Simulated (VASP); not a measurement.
# Si3C4 (P6/mmm) in VASP: single point with PBE

Aim: the single point of Si3C4 with PBE.

Program: VASP 6.6.1. These are calculated values, not measurements. Logs are shortened: lines on timing, memory, paths and dates and some standing lists are left out, and cuts for length are marked.

### Step 1. The cell of the first run

Symmetry: P6/mmm, No. 191, hexagonal system. Conventional cell: a = 5.234 Å, b = 5.234 Å, c = 2.753 Å, α = 90.00°, β = 90.00°, γ = 120.00°. Si (site symmetry mmm) has 8 C at 2.04 to 2.71 Å and 6 Si at 2.62 to 2.75 Å within 2.8 Å. Within 1.8 Å of C (site symmetry 6mm) lie 2 C at 1.33 to 1.42 Å. Within 2.8 Å of C (site symmetry -6m2) lie 6 Si at 2.04 Å and 2 C at 2.75 Å.

The cell was generated, and may not be a known phase.

### Step 2. Single point, PBE

Contents of INCAR:

```
ALGO     = Normal         # electronic algorithm
EDIFF    = 1E-6           # SCF threshold, eV
ENCUT    = 600            # plane-wave cutoff, eV
GGA      = PE             # functional
GGA_COMPAT= False        
ISIF     = 2              # what is computed and relaxed
ISMEAR   = 0              # smearing method
LASPH    = True           # aspherical terms in the spheres
LCHARG   = False          # write CHGCAR
LREAL    = False          # projectors in reciprocal space
LWAVE    = False          # write WAVECAR
NBANDS   = 23             # bands
NELM     = 120            # most SCF steps
PREC     = Accurate       # precision mode
SIGMA    = 0.2            # smearing width, eV
```

Contents of KPOINTS:

```
k-points
0
Gamma
  4 4 3
```

Contents of POSCAR:

```
Si3C4
1.0
    5.2341351284      0.0000000029      0.0000000000
   -2.6170675667      4.5328939866      0.0000000000
    0.0000000000      0.0000000000      2.7525919188
Si C
3 4
Direct
    0.0000000000      0.5000000000      0.0000000000
    0.5000000000      0.0000000000      0.0000000000
    0.5000000000      0.5000000000      0.0000000000
    0.0000000000      0.0000000000      0.2577397362
    0.0000000000      0.0000000000      0.7422602638
    0.3333333333      0.6666666667      0.5000000000
    0.6666666667      0.3333333333      0.5000000000
```

Potentials or basis: VASP PAW PBE potentials, release 64 (Si, C).

On the command line:

```
cat potpaw_PBE.64/Si/POTCAR potpaw_PBE.64/C/POTCAR > POTCAR
mpirun -np 1 vasp_std > vasp.out
```

OUTCAR:

```text
EDIFF = 1E-6
   ENCUT = 600
   GGA = PE
   ISIF = 2
   ISMEAR = 0
   LASPH = True
   LREAL = False
   NELM = 120
   PREC = Accurate

 ion  position               nearest neighbor table
   1  0.000  0.500  0.000-   6 2.04   7 2.04   6 2.04   7 2.04   3 2.62   3 2.62   2 2.62   2 2.62

   2  0.500  0.000  0.000-   6 2.04   7 2.04   6 2.04   7 2.04   3 2.62   3 2.62   1 2.62   1 2.62

   3  0.500  0.500  0.000-   6 2.04   7 2.04   6 2.04   7 2.04   1 2.62   1 2.62   2 2.62   2 2.62

   4  0.000  0.000  0.258-   5 1.33   5 1.42
   5  0.000  0.000  0.742-   4 1.33   4 1.42
   6  0.333  0.667  0.500-   1 2.04   1 2.04   2 2.04   2 2.04   3 2.04   3 2.04
   7  0.667  0.333  0.500-   1 2.04   1 2.04   2 2.04   2 2.04   3 2.04   3 2.04

  LATTYP: Found a hexagonal cell.
 ALAT       =     5.2341351284
 C/A-ratio  =     0.5258924065

  Lattice vectors:

 A1 = (   5.2341351284,   0.0000000029,   0.0000000000)
 A2 = (  -2.6170675667,   4.5328939866,   0.0000000000)
 A3 = (   0.0000000000,   0.0000000000,   2.7525919188)

Analysis of symmetry for initial positions (statically):
=====================================================================
 Subroutine PRICEL returns:
 Original cell was already a primitive cell.

 Routine SETGRP: Setting up the symmetry group for a
 hexagonal supercell.

 Subroutine GETGRP returns: Found 24 space group operations
 (whereof 24 operations were pure point group operations)
 out of a pool of 24 trial point group operations.

The static configuration has the point symmetry D_6h.

Analysis of symmetry for dynamics (positions and initial velocities):
=====================================================================
 Subroutine PRICEL returns:
 Original cell was already a primitive cell.

 Routine SETGRP: Setting up the symmetry group for a
 hexagonal supercell.

 Subroutine GETGRP returns: Found 24 space group operations
 (whereof 24 operations were pure point group operations)
 out of a pool of 24 trial point group operations.

The dynamic configuration has the point symmetry D_6h.

 Subroutine INISYM returns: Found 24 space group operations
 (whereof 24 operations are pure point group operations),
 and found     1 'primitive' translations

----------------------------------------------------------------------------------------

                                     Primitive cell

  volume of cell :      65.3074

  direct lattice vectors                    reciprocal lattice vectors
     5.234135128  0.000000003  0.000000000     0.191053531  0.110304808  0.000000000
    -2.617067567  4.532893987  0.000000000    -0.000000000  0.220609616  0.000000000
     0.000000000  0.000000000  2.752591919     0.000000000  0.000000000  0.363293953

  length of vectors
     5.234135128  5.234135128  2.752591919     0.220609616  0.220609616  0.363293953

  position of ions in fractional coordinates (direct lattice)
     0.000000000  0.500000000  0.000000000
     0.500000000  1.000000000  0.000000000
     0.500000000  0.500000000  0.000000000
     0.000000000  0.000000000  0.257739736
     0.000000000  0.000000000  0.742260264
     0.333333333  0.666666667  0.500000000
     0.666666667  0.333333333  0.500000000

  ion indices of the primitive-cell ions
   primitive index   ion index
                 1           1
                 2           2
                 3           3
                 4           4
                 5           5
                 6           6
                 7           7

----------------------------------------------------------------------------------------

 KPOINTS: k-points

Automatic generation of k-mesh.
 Grid dimensions read from file:
 generate k-points for:    4    4    3

 Generating k-lattice:

  Cartesian coordinates                     Fractional coordinates (reciprocal lattice)
     0.047763383  0.027576202  0.000000000     0.250000000  0.000000000  0.000000000
    -0.000000000  0.055152404  0.000000000    -0.000000000  0.250000000  0.000000000
     0.000000000  0.000000000  0.121097984     0.000000000  0.000000000  0.333333333

  Length of vectors
     0.055152404  0.055152404  0.121097984

  Shift w.r.t. Gamma in fractional coordinates (k-lattice)
     0.000000000  0.000000000  0.000000000

 Subroutine IBZKPT returns following result:
 ===========================================

 Found      8 irreducible k-points:

 Following reciprocal coordinates:
            Coordinates               Weight
  0.000000  0.000000  0.000000      1.000000
  0.250000  0.000000  0.000000      6.000000
  0.500000  0.000000  0.000000      3.000000
  0.250000  0.250000  0.000000      6.000000
  0.000000  0.000000  0.333333      2.000000
  0.250000  0.000000  0.333333     12.000000
  0.500000  0.000000  0.333333      6.000000
  0.250000  0.250000  0.333333     12.000000
   k-points           NKPTS =      8   k-points in BZ     NKDIM =      8   number of bands    NBANDS=     23
   number of dos      NEDOS =    301   number of ions     NIONS =      7
   total plane-waves  NPLWV =  42336
   dimension x,y,z NGX =    42 NGY =   42 NGZ =   24
   dimension x,y,z NGXF=    84 NGYF=   84 NGZF=   48
   ions per type =               3   4
   NGX,Y,Z   is equivalent  to a cutoff of  13.34, 13.34, 14.50 a.u.
   NGXF,Y,Z  is equivalent  to a cutoff of  26.68, 26.68, 28.99 a.u.
 SYSTEM =  unknown system
   PREC   = accura    normal or accurate (medium, high low for compatibility)
   ISTART =      0    job   : 0-new  1-cont  2-samecut
   ICHARG =      2    charge: 1-file 2-atom 10-const
   ISPIN  =      1    spin polarized calculation?
   LNONCOLLINEAR =      F non collinear calculations
   LSORBIT =      F    spin-orbit coupling
   LASPH  =      T    aspherical Exc in radial PAW
   ENCUT  =  600.0 eV  44.10 Ry    6.64 a.u.  10.45 10.45  5.50*2*pi/ulx,y,z
   NELM   =    120;   NELMIN=  2; NELMDL= -5     # of ELM steps
   EDIFF  = 0.1E-05   stopping-criterion for ELM
   LREAL  =      F    real-space projection
   EDIFFG = 0.1E-04   stopping-criterion for IOM
   NSW    =      0    number of steps for IOM
   IBRION =     -1    ionic relax: 0-MD 1-quasi-New 2-CG
   NFREE  =      0    steps in history (QN), initial steepest desc. (CG)
   ISIF   =      2    stress and relaxation
   ISYM   =      2    0-nonsym 1-usesym 2-fastsym
   POTIM  = 0.5000    time-step for ionic-motion
   TEBEG  =    0.0;   TEEND  =   0.0 temperature during run
   PSTRESS=    0.0 pullay stress
   NELECT =      28.0000    total number of electrons
   NUPDOWN=      -1.0000    fix difference up-down
   EMIN   =  10.00;   EMAX   =-10.00  energy-range for DOS
   EFERMI =   0.00;   METHOD = LEGACY
   ISMEAR =     0;   SIGMA  =   0.20  broadening in eV -4-tet -1-fermi 0-gaus
   EFERMI_NEDOS =   21; number of points for ismear=-14 and -15
   IALGO  =     38    algorithm
   IMIX   =      4    mixing-type and parameters
     AMIX     =   0.40;   BMIX     =  1.00
     AMIX_MAG =   1.60;   BMIX_MAG =  1.00
  volume/ion in A,a.u.               =       9.33        62.96
  Fermi-wavevector in a.u.,A,eV,Ry     =   1.234450  2.332772 20.733457  1.523866
  Thomas-Fermi vector in A             =   2.369139
   LORBIT       =      0    0 simple, 1 ext, 2 COOP (PROOUT), +10 PAW based schemes
   GGA     = PE    functional components
   LHFCALC =     F    Hartree Fock is set to
   AEXX    =    0.0000 exact exchange contribution
   IVDW    =     0    specifies the selected vdW correction
   LEPSILON=     F    determine dielectric tensor
   LRPA    =     F    only Hartree local field effects (RPA)
 non-spin polarized calculation
 Gauss-broadening in eV      SIGMA  =   0.20
  energy-cutoff  :      600.00
  volume of cell :       65.31
 maximum number of plane-waves:      2207
 NGX is ok and might be reduce to    42

 number of electron      27.9999998 magnetization

 Free energy of the ion-electron system (eV)
  ---------------------------------------------------
  ext. energy  EPLUGINS =         0.00000000
  ---------------------------------------------------
  free energy    TOTEN  =       -44.28299201 eV

  energy without entropy =      -44.23592997  energy(sigma->0) =      -44.25946099

 E-fermi :  10.6109     XC(G=0): -11.9521

 val. band max:       10.3481847028   @ k =   0.2500   0.2500   0.3333
 cond. band min:      10.6146791370   @ k =   0.5000   0.0000   0.3333
 fundamental gap:      0.2664944342
 Fermi energy:        10.6108752653

 k-point     1 :       0.0000    0.0000    0.0000
  band No.  band energies     occupation
      1      -8.0712      2.00000
      2      -5.4127      2.00000
      3      -3.5073      2.00000
      4       0.3016      2.00000
      5       0.3016      2.00000
      6       0.7046      2.00000
[... 15 lines left out ...]
     22      16.8950      0.00000
     23      16.8954      0.00000

 k-point     2 :       0.2500    0.0000    0.0000
  band No.  band energies     occupation
      1      -7.7814      2.00000
      2      -5.6801      2.00000
      3      -4.2288      2.00000
      4      -0.4314      2.00000
      5       0.5932      2.00000
      6       0.7570      2.00000
[... 15 lines left out ...]
     22      16.8068      0.00000
     23      17.0682      0.00000

 k-point     3 :       0.5000    0.0000    0.0000
  band No.  band energies     occupation
      1      -7.3085      2.00000
      2      -6.1430      2.00000
      3      -4.8136      2.00000
      4      -0.7958      2.00000
      5       0.6902      2.00000
      6       2.2222      2.00000
[... 15 lines left out ...]
     22      16.9864      0.00000
     23      17.1397      0.00000
[... 79 lines left out ...]
 k-point     7 :       0.5000    0.0000    0.3333
  band No.  band energies     occupation
      1      -5.8619      2.00000
      2      -4.2467      2.00000
      3      -3.0529      2.00000
      4      -2.1401      2.00000
      5       1.2034      2.00000
      6       1.3739      2.00000
[... 15 lines left out ...]
     22      16.5103      0.00000
     23      17.5513      0.00000

 k-point     8 :       0.2500    0.2500    0.3333
  band No.  band energies     occupation
      1      -5.8799      2.00000
      2      -4.0791      2.00000
      3      -3.2881      2.00000
      4      -2.1424      2.00000
      5       1.4265      2.00000
      6       1.9195      2.00000
[... 15 lines left out ...]
     22      16.6669      0.00000
     23      18.4022      0.00000

------------------------ aborting loop because EDIFF is reached ----------------------------------------

  FORCE on cell =-STRESS in cart. coord.  units (eV):
  Direction    XX          YY          ZZ          XY          YZ          ZX
  --------------------------------------------------------------------------------------
  -------------------------------------------------------------------------------------
  Total       -0.0246610     -0.0246610     -0.1550720     -0.0000000      0.0000000      0.0000000
  in kB       -0.6050060     -0.6050060     -3.8043595     -0.0000000      0.0000000      0.0000000
  external PRESSURE =      -1.6714572 kB  Pullay stress =       0.0000000 kB

 VOLUME and BASIS-vectors are now :
 -----------------------------------------------------------------------------
  energy-cutoff  :      600.00
  volume of cell :       65.31
      direct lattice vectors                 reciprocal lattice vectors
     5.234135128  0.000000003  0.000000000     0.191053531  0.110304808  0.000000000
    -2.617067567  4.532893987  0.000000000    -0.000000000  0.220609616  0.000000000
     0.000000000  0.000000000  2.752591919     0.000000000  0.000000000  0.363293953

 POSITION                                       TOTAL-FORCE (eV/Angst)
 -----------------------------------------------------------------------------------
     -1.30853      2.26645      0.00000         0.000000      0.000000      0.000000
      2.61707      0.00000      0.00000         0.000000      0.000000      0.000000
      1.30853      2.26645      0.00000         0.000000      0.000000      0.000000
      0.00000      0.00000      0.70945         0.000000      0.000000     -0.021371
      0.00000      0.00000      2.04314         0.000000      0.000000      0.021371
     -0.00000      3.02193      1.37630        -0.000000     -0.000000     -0.000000
      2.61707      1.51096      1.37630         0.000000      0.000000      0.000000
 -----------------------------------------------------------------------------------
    total drift:                               -0.000000      0.000000      0.000000

  FREE ENERGIE OF THE ION-ELECTRON SYSTEM (eV)
  ---------------------------------------------------
  free  energy   TOTEN  =       -44.2829920070 eV

  energy  without entropy=      -44.2359299680  energy(sigma->0) =      -44.25946099
```

It took 23 s on 1 thread of Intel Xeon 8481C, shared host; peak memory 0.19 GiB.

What came out:

| Item | Value |
| --- | --- |
| Free energy | -44.2830 eV |
| Pressure | -0.2 GPa |
| Largest force | 0.021 eV/Å |
| Band gap on the k mesh | zero (bands 14 and 15 overlap by 4.32 eV) |

Forces on the atoms (eV/Å):
```
Si   0.000  0.000  0.000
Si   0.000  0.000  0.000
Si   0.000  0.000  0.000
C    0.000  0.000 -0.021
C    0.000  0.000  0.021
C    0.000  0.000  0.000
C    0.000  0.000  0.000
```

Stress tensor (GPa, compression positive):
```
-0.06  0.00  0.00
 0.00 -0.06  0.00
 0.00  0.00 -0.38
```

Caveat: the k points lie up to 0.76 Å⁻¹ apart, too coarse for converged energies and pressures of a metal.

The gap in the log of VASP goes by the Fermi energy; the results here count the filled bands.